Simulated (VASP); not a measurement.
# SiO2 (C2) in VASP: single point with PBEsol+D3(BJ)

Aim: the single point of SiO2 with PBEsol+D3(BJ).

Program: VASP 6.6.1. These are calculated values, not measurements. Logs are shortened: lines on timing, memory, paths and dates and some standing lists are left out, and cuts for length are marked.

## Step 1: The cell of the first run

Symmetry: C2, No. 5, monoclinic system. The conventional cell has a = 12.686 Å, b = 4.968 Å, c = 8.493 Å, α = 90.00°, β = 130.19°, γ = 90.00°. Within 2.1 Å of Si (site symmetry 1) lie 4 O at 1.60 to 1.62 Å. Within 2.1 Å of Si (site symmetry 1) lie 4 O at 1.61 to 1.62 Å. O (site symmetry 1) has 2 Si at 1.62 Å within 2.2 Å. O (site symmetry 2) has 2 Si at 1.61 Å within 2.1 Å. O (site symmetry 1) has 2 Si at 1.62 Å within 2.2 Å. O (site symmetry 1) has 2 Si at 1.62 Å within 2.2 Å. O (site symmetry 2) has 2 Si at 1.60 Å within 2.1 Å.

## Step 2: Single point, PBEsol+D3(BJ)

The input, INCAR:

```
  PREC = Accurate
  ENCUT = 600
  EDIFF = 1E-6
  ISMEAR = 0
  SIGMA = 0.02
  LREAL = F
  LASPH = T
  NELM = 120
  ALGO = Normal
  ISIF = 2
  LWAVE = F
  LCHARG = F
  GGA = PS
  IVDW = 12
  NBANDS = 44
  GGA_COMPAT = F
```

The input, KPOINTS:

```
regular mesh
0
Gamma
  6 6 6
```

The input, POSCAR:

```
SiO2
1.0
   -4.7807882975      4.1686785244      2.4840113484
    4.7807882975     -4.1686785244      2.4840113484
    4.9132694320      4.3228398704     -2.4840113484
Si O
4 8
Direct
    0.8478367294      0.5897989261      0.4372026277
    0.1525962984      0.4106341017      0.5627973723
    0.8498422512      0.9114992697      0.7615225793
    0.1499766905      0.0883196719      0.2384774207
    0.8918348675      0.7463635865      0.2539440835
    0.0820260967      0.0820260967      0.0000000000
    0.4936445767      0.2455621158      0.3493759972
    0.4924195030      0.6378907840      0.7460559165
    0.1360585577      0.2820136534      0.3557817591
    0.9262318943      0.7802767986      0.6442182409
    0.0921843762      0.5921843762      0.5000000000
    0.8961861185      0.1442685795      0.6506240028
```

Potentials or basis: VASP PAW PBE potentials, release 64 (Si, O).

Command:

```bash
cat potpaw_PBE.64/Si/POTCAR potpaw_PBE.64/O/POTCAR > POTCAR
mpirun -np 1 vasp_std > vasp.out
```

OUTCAR:

```text
PREC = Accurate
   ENCUT = 600
   EDIFF = 1E-6
   ISMEAR = 0
   LREAL = F
   LASPH = T
   NELM = 120
   ISIF = 2
   GGA = PS
   IVDW = 12
 IVDW          = 12

 ion  position               nearest neighbor table
   1  0.848  0.590  0.437-  11 1.60  10 1.62   7 1.62   5 1.62   4 3.00   4 3.00   2 3.07   3 3.12

   2  0.153  0.411  0.563-  11 1.60   9 1.62  12 1.62   8 1.62   3 3.00   3 3.00   1 3.07   4 3.12

   3  0.850  0.911  0.762-   6 1.61  10 1.62   8 1.62  12 1.62   2 3.00   2 3.00   4 3.12   1 3.12

   4  0.150  0.088  0.238-   6 1.61   9 1.62   5 1.62   7 1.62   1 3.00   1 3.00   3 3.12   2 3.12

   5  0.892  0.746  0.254-   4 1.62   1 1.62
   6  0.082  0.082  0.000-   3 1.61   4 1.61
   7  0.494  0.246  0.349-   1 1.62   4 1.62
   8  0.492  0.638  0.746-   3 1.62   2 1.62
   9  0.136  0.282  0.356-   4 1.62   2 1.62
  10  0.926  0.780  0.644-   3 1.62   1 1.62
  11  0.092  0.592  0.500-   1 1.60   2 1.60
  12  0.896  0.144  0.651-   2 1.62   3 1.62

  LATTYP: Found a base centered monoclinic cell.
 ALAT       =    12.6860265466
 B/A-ratio  =     0.3916137711
 C/A-ratio  =     0.6694414329
 COS(beta)  =    -0.6453703154

  Lattice vectors:

 A1 = (   4.7807882975,  -4.1686785244,   2.4840113484)
 A2 = (   4.7807882975,  -4.1686785244,  -2.4840113484)
 A3 = (   0.1324811345,   8.4915183948,   0.0000000000)

Analysis of symmetry for initial positions (statically):
=====================================================================
 Subroutine PRICEL returns:
 Original cell was already a primitive cell.

 Routine SETGRP: Setting up the symmetry group for a
 base centered monoclinic supercell.

 Subroutine GETGRP returns: Found  2 space group operations
 (whereof  2 operations were pure point group operations)
 out of a pool of  4 trial point group operations.

The static configuration has the point symmetry C_2 .

Analysis of symmetry for dynamics (positions and initial velocities):
=====================================================================
 Subroutine PRICEL returns:
 Original cell was already a primitive cell.

 Routine SETGRP: Setting up the symmetry group for a
 base centered monoclinic supercell.

 Subroutine GETGRP returns: Found  2 space group operations
 (whereof  2 operations were pure point group operations)
 out of a pool of  4 trial point group operations.

The dynamic configuration has the point symmetry C_2 .

 Subroutine INISYM returns: Found  2 space group operations
 (whereof  2 operations are pure point group operations),
 and found     1 'primitive' translations

----------------------------------------------------------------------------------------

                                     Primitive cell

  volume of cell :     204.4263

  direct lattice vectors                    reciprocal lattice vectors
    -4.780788298  4.168678524  2.484011348    -0.001873235  0.117793794  0.201287325
     4.780788298 -4.168678524  2.484011348     0.103181577 -0.001609796  0.201287325
     4.913269432  4.322839870 -2.484011348     0.101308342  0.116183998  0.000000000

  length of vectors
     6.812057675  6.812057675  6.999819529     0.233228373  0.226198180  0.154149608

  position of ions in fractional coordinates (direct lattice)
     0.847836729  0.589798926  0.437202628
     0.152596298  0.410634102  0.562797372
     0.849842251  0.911499270  0.761522579
     0.149976690  0.088319672  0.238477421
     0.891834868  0.746363587  0.253944084
     0.082026097  0.082026097  0.000000000
     0.493644577  0.245562116  0.349375997
     0.492419503  0.637890784  0.746055916
     0.136058558  0.282013653  0.355781759
     0.926231894  0.780276799  0.644218241
     0.092184376  0.592184376  0.500000000
     0.896186118  0.144268580  0.650624003

  ion indices of the primitive-cell ions
   primitive index   ion index
                 1           1
                 2           2
                 3           3
                 4           4
                 5           5
                 6           6
                 7           7
                 8           8
                 9           9
                10          10
                11          11
                12          12

----------------------------------------------------------------------------------------

 KPOINTS: regular mesh

Automatic generation of k-mesh.
 Grid dimensions read from file:
 generate k-points for:    6    6    6

 Generating k-lattice:

  Cartesian coordinates                     Fractional coordinates (reciprocal lattice)
    -0.000312206  0.019632299  0.033547888     0.166666667  0.000000000 -0.000000000
     0.017196930 -0.000268299  0.033547888     0.000000000  0.166666667  0.000000000
     0.016884724  0.019364000  0.000000000     0.000000000  0.000000000  0.166666667

  Length of vectors
     0.038871396  0.037699697  0.025691601

  Shift w.r.t. Gamma in fractional coordinates (k-lattice)
     0.000000000  0.000000000  0.000000000

 Subroutine IBZKPT returns following result:
 ===========================================

 Found     68 irreducible k-points:

 Following reciprocal coordinates:
            Coordinates               Weight
  0.000000  0.000000  0.000000      1.000000
  0.166667 -0.000000  0.000000      4.000000
  0.333333 -0.000000 -0.000000      4.000000
  0.500000 -0.000000 -0.000000      2.000000
 -0.000000  0.166667  0.000000      4.000000
  0.166667  0.166667  0.000000      4.000000
[... 16 lines left out ...]
  0.333333  0.000000  0.166667      4.000000
  0.500000 -0.000000  0.166667      4.000000
 [... further k-points ...]
   k-points           NKPTS =     68   k-points in BZ     NKDIM =     68   number of bands    NBANDS=     44
   number of dos      NEDOS =    301   number of ions     NIONS =     12
   total plane-waves  NPLWV = 163296
   dimension x,y,z NGX =    54 NGY =   54 NGZ =   56
   dimension x,y,z NGXF=   108 NGYF=  108 NGZF=  112
   ions per type =               4   8
   NGX,Y,Z   is equivalent  to a cutoff of  13.18, 13.18, 13.30 a.u.
   NGXF,Y,Z  is equivalent  to a cutoff of  26.36, 26.36, 26.60 a.u.
 SYSTEM =  unknown system
   PREC   = accura    normal or accurate (medium, high low for compatibility)
   ISTART =      0    job   : 0-new  1-cont  2-samecut
   ICHARG =      2    charge: 1-file 2-atom 10-const
   ISPIN  =      1    spin polarized calculation?
   LNONCOLLINEAR =      F non collinear calculations
   LSORBIT =      F    spin-orbit coupling
   LASPH  =      T    aspherical Exc in radial PAW
   ENCUT  =  600.0 eV  44.10 Ry    6.64 a.u.  13.61 13.61 13.98*2*pi/ulx,y,z
   NELM   =    120;   NELMIN=  2; NELMDL= -5     # of ELM steps
   EDIFF  = 0.1E-05   stopping-criterion for ELM
   LREAL  =      F    real-space projection
   EDIFFG = 0.1E-04   stopping-criterion for IOM
   NSW    =      0    number of steps for IOM
   IBRION =     -1    ionic relax: 0-MD 1-quasi-New 2-CG
   NFREE  =      0    steps in history (QN), initial steepest desc. (CG)
   ISIF   =      2    stress and relaxation
   ISYM   =      2    0-nonsym 1-usesym 2-fastsym
   POTIM  = 0.5000    time-step for ionic-motion
   TEBEG  =    0.0;   TEEND  =   0.0 temperature during run
   PSTRESS=    0.0 pullay stress
   NELECT =      64.0000    total number of electrons
   NUPDOWN=      -1.0000    fix difference up-down
   EMIN   =  10.00;   EMAX   =-10.00  energy-range for DOS
   EFERMI =   0.00;   METHOD = LEGACY
   ISMEAR =     0;   SIGMA  =   0.02  broadening in eV -4-tet -1-fermi 0-gaus
   EFERMI_NEDOS =   21; number of points for ismear=-14 and -15
   IALGO  =     38    algorithm
   IMIX   =      4    mixing-type and parameters
     AMIX     =   0.40;   BMIX     =  1.00
     AMIX_MAG =   1.60;   BMIX_MAG =  1.00
  volume/ion in A,a.u.               =      17.04       114.96
  Fermi-wavevector in a.u.,A,eV,Ry     =   1.111619  2.100655 16.812671  1.235696
  Thomas-Fermi vector in A             =   2.248184
   LORBIT       =      0    0 simple, 1 ext, 2 COOP (PROOUT), +10 PAW based schemes
   GGA     = PS    functional components
   LHFCALC =     F    Hartree Fock is set to
   AEXX    =    0.0000 exact exchange contribution
   IVDW    =    12    specifies the selected vdW correction
   LEPSILON=     F    determine dielectric tensor
   LRPA    =     F    only Hartree local field effects (RPA)
 non-spin polarized calculation
 Gauss-broadening in eV      SIGMA  =   0.02
  energy-cutoff  :      600.00
  volume of cell :      204.43
 maximum number of plane-waves:      6844
   NGX = 27   NGY = 27   NGZ = 27

 number of electron      64.0000002 magnetization

 Free energy of the ion-electron system (eV)
  ---------------------------------------------------
  ext. energy  EPLUGINS =         0.00000000
  ---------------------------------------------------
  free energy    TOTEN  =       -98.55731859 eV

  energy without entropy =      -98.55731859  energy(sigma->0) =      -98.55731859

 E-fermi :  -1.1402     XC(G=0):  -7.4887

 val. band max:       -1.2940066554   @ k =   0.5000   0.5000   0.5000
 cond. band min:       4.4582923561   @ k =   0.0000   0.0000   0.0000
 fundamental gap:      5.7522990114
 Fermi energy:        -1.1402034097

 k-point     1 :       0.0000    0.0000    0.0000
  band No.  band energies     occupation
      1     -20.6312      2.00000
      2     -19.6979      2.00000
      3     -19.1762      2.00000
      4     -19.0839      2.00000
      5     -18.5402      2.00000
      6     -18.5168      2.00000
[... 36 lines left out ...]
     43       9.7525      0.00000
     44      10.0693      0.00000

 k-point     2 :       0.1667   -0.0000    0.0000
  band No.  band energies     occupation
      1     -20.5533      2.00000
      2     -19.6979      2.00000
      3     -19.2064      2.00000
      4     -19.1563      2.00000
      5     -18.5420      2.00000
      6     -18.5256      2.00000
[... 36 lines left out ...]
     43       9.8620      0.00000
     44       9.9636      0.00000

 k-point     3 :       0.3333   -0.0000   -0.0000
  band No.  band energies     occupation
      1     -20.3431      2.00000
      2     -19.6885      2.00000
      3     -19.4899      2.00000
      4     -19.1456      2.00000
      5     -18.5578      2.00000
      6     -18.5423      2.00000
[... 36 lines left out ...]
     43       9.7255      0.00000
     44       9.9013      0.00000

 k-point     4 :       0.5000   -0.0000   -0.0000
  band No.  band energies     occupation
      1     -20.1586      2.00000
      2     -19.7101      2.00000
      3     -19.6781      2.00000
      4     -19.1517      2.00000
      5     -18.5628      2.00000
      6     -18.5492      2.00000
[... 882 lines left out ...]
     43       9.7934      0.00000
     44       9.9304      0.00000

 k-point    23 :       0.3333    0.0000    0.1667
  band No.  band energies     occupation
      1     -20.2693      2.00000
      2     -19.8378      2.00000
      3     -19.5229      2.00000
      4     -19.0283      2.00000
      5     -18.5593      2.00000
      6     -18.5412      2.00000
[... 36 lines left out ...]
     43       9.6909      0.00000
     44       9.8652      0.00000

 k-point    24 :       0.5000   -0.0000    0.1667
  band No.  band energies     occupation
      1     -20.1446      2.00000
      2     -19.8219      2.00000
      3     -19.5608      2.00000
      4     -19.1684      2.00000
      5     -18.5663      2.00000
      6     -18.5496      2.00000
[... 36 lines left out ...]
     43       9.8823      0.00000
     44      10.0316      0.00000

 [... further k-points ...]

------------------------ aborting loop because EDIFF is reached ----------------------------------------

 Edisp (eV)   -0.96050

 E8    (eV) :    -0.5332

  FORCE on cell =-STRESS in cart. coord.  units (eV):
  Direction    XX          YY          ZZ          XY          YZ          ZX
  --------------------------------------------------------------------------------------
  -------------------------------------------------------------------------------------
  Total       1.32573     0.87156     1.69496    -1.71124     0.00000    -0.00000
  in kB      10.39029     6.83083    13.28411   -13.41170     0.00000    -0.00000
  external pressure =       10.17 kB  Pullay stress =        0.00 kB

 VOLUME and BASIS-vectors are now :
 -----------------------------------------------------------------------------
  energy-cutoff  :      600.00
  volume of cell :      204.43
      direct lattice vectors                 reciprocal lattice vectors
    -4.780788298  4.168678524  2.484011348    -0.001873235  0.117793794  0.201287325
     4.780788298 -4.168678524  2.484011348     0.103181577 -0.001609796  0.201287325
     4.913269432  4.322839870 -2.484011348     0.101308342  0.116183998  0.000000000

 POSITION                                       TOTAL-FORCE (eV/Angst)
 -----------------------------------------------------------------------------------
      0.91447      2.96563      2.48509        -0.026042      0.031269      0.008340
      3.99880      1.35721      0.00108         0.026042     -0.031269      0.008340
      4.03633      3.03491      2.48356         0.033718      0.039581      0.011717
      0.87693      1.28793     -0.00045        -0.033718     -0.039581      0.011717
      0.55223      1.70418      3.43850        -0.009108     -0.021219     -0.020337
      0.00000      0.00000      0.40751         0.000000      0.000000      0.011325
      0.53055      2.54447      0.96834        -0.010255      0.021395     -0.017205
      4.36104      2.61866      0.95449         0.009108      0.021219     -0.020337
      2.44583      0.92955      0.15473         0.001622     -0.002528      0.003376
      2.46744      3.39329      2.63874        -0.001622      0.002528      0.003376
      4.84703      0.07708      0.45797        -0.000000      0.000000      0.016894
     -0.39807      5.94705      0.96834         0.010255     -0.021395     -0.017205
 -----------------------------------------------------------------------------------
    total drift:                                0.000004      0.000005     -0.000134

  FREE ENERGIE OF THE ION-ELECTRON SYSTEM (eV)
  ---------------------------------------------------
  free  energy   TOTEN  =       -99.5178140448 eV

  energy  without entropy=      -99.5178140448  energy(sigma->0) =      -99.51781404
```

Wall time 11 min (1 thread of AMD EPYC 9R45 (Zen 5), shared host); peak memory 0.69 GiB.

What came out:

| Item | Value |
| --- | --- |
| Free energy | -99.5178 eV |
| Pressure | 1.0 GPa |
| Largest force | 0.053 eV/Å |
| Band gap on the k mesh | 5.75 eV (least direct gap 6.01 eV) |
| Dispersion energy per atom | -0.080 eV |

Forces in eV/Å, atoms in the order of the input:
```
Si  -0.026  0.031  0.008
Si   0.026 -0.031  0.008
Si   0.034  0.040  0.012
Si  -0.034 -0.040  0.012
O   -0.009 -0.021 -0.020
O    0.000  0.000  0.011
O   -0.010  0.021 -0.017
O    0.009  0.021 -0.020
O    0.002 -0.003  0.003
O   -0.002  0.003  0.003
O    0.000  0.000  0.017
O    0.010 -0.021 -0.017
```

Stress tensor (GPa, compression positive):
```
 1.04 -1.34  0.00
-1.34  0.68  0.00
 0.00  0.00  1.33
```

Levels at points of the mesh, in eV from the valence-band top:
| k point | band 28 | band 29 | band 30 | band 31 | band 32 | band 33 | band 34 | band 35 | band 36 | band 37 |
| --- | --- | --- | --- | --- | --- | --- | --- | --- | --- | --- |
| (0.00, 0.00, 0.00) | -1.00 | -0.96 | -0.72 | -0.43 | -0.26 | 5.75 | 9.08 | 9.13 | 9.27 | 9.30 |
| (0.50, 0.00, 0.00) | -1.03 | -0.87 | -0.80 | -0.54 | -0.01 | 7.95 | 8.53 | 8.74 | 9.01 | 9.18 |
| (0.00, 0.50, 0.00) | -1.15 | -0.92 | -0.91 | -0.23 | -0.16 | 8.05 | 8.17 | 8.93 | 9.02 | 9.35 |
| (0.50, 0.50, 0.00) | -1.15 | -0.62 | -0.61 | -0.23 | -0.17 | 6.75 | 7.45 | 9.02 | 9.30 | 9.37 |
| (0.00, 0.00, 0.50) | -1.13 | -0.66 | -0.55 | -0.35 | -0.18 | 6.80 | 7.35 | 9.05 | 9.07 | 9.49 |
| (0.50, 0.50, 0.50) | -1.07 | -0.79 | -0.55 | -0.10 | 0.00 | 7.71 | 7.73 | 8.27 | 8.47 | 9.23 |

Caveat: the PAW data sets were made with another functional, which shifts forces and pressure a little. A k mesh can miss the band edges.
